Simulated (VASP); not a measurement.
Write the native input for VASP 6.6.1 that does the following.

```yaml
Task: single point
Functional: PBE
Potentials_or_basis: VASP PAW PBE potentials, release 64 (Te, Mo_sv)
Cutoff: 520 eV
k_mesh: 4 × 4 × 4
Occupations: gaussian, width 0.1 eV
Spin: no spin polarisation
Dipole_correction: no
Further_INCAR_settings: ALGO = Fast; EDIFF = 1e-06; NBANDS = 31
```

The structure of Te5Mo lies in POSCAR:

```
Te5Mo
1.0
    7.6013864721      0.0000000000      0.0000000000
    0.0000000000      7.6013864721      0.0000000000
    0.0000000000      0.0000000000      3.5346723146
Te Mo
5 1
Direct
    0.2880312259      0.0000000000      0.5000000000
    0.7119687741      0.0000000000      0.5000000000
    0.0000000000      0.2880312259      0.5000000000
    0.0000000000      0.7119687741      0.5000000000
    0.5000000000      0.5000000000      0.5000000000
    0.0000000000      0.0000000000      0.0000000000
```

The cell was generated, and may not be a known phase.

These files were run (other wordings do the same):

INCAR

```
ALGO = Fast
EDIFF = 1E-6
ENCUT = 520
GGA = PE
ISIF = 2
ISMEAR = 0
LASPH = T
LCHARG = F
LREAL = F
LWAVE = F
NBANDS = 31
NELM = 60
PREC = Accurate
SIGMA = 0.1
```

KPOINTS

```
k-points
0
Gamma
  4 4 4
```

Potentials or basis: VASP PAW PBE potentials, release 64 (Te, Mo_sv).

The run is started by

```bash
$ cat potpaw_PBE.64/Te/POTCAR potpaw_PBE.64/Mo_sv/POTCAR > POTCAR
$ mpirun -np 1 vasp_std > vasp.out
```

Results of the run:

| Quantity | Value |
| --- | --- |
| Pressure | 0.0 GPa |
| Largest force | 0.009 eV/Å |
| Band gap on the k mesh | zero (bands 22 and 23 overlap by 0.93 eV) |

Caveat: the k points lie up to 0.44 Å⁻¹ apart, too coarse for converged energies and pressures of a metal; spin-orbit coupling is left out, which moves the levels of the heavy elements.

Wall time 2.8 min on 1 thread of Oxide Virtual Turin-like Processor, on a shared host, peak memory 0.32 GiB.
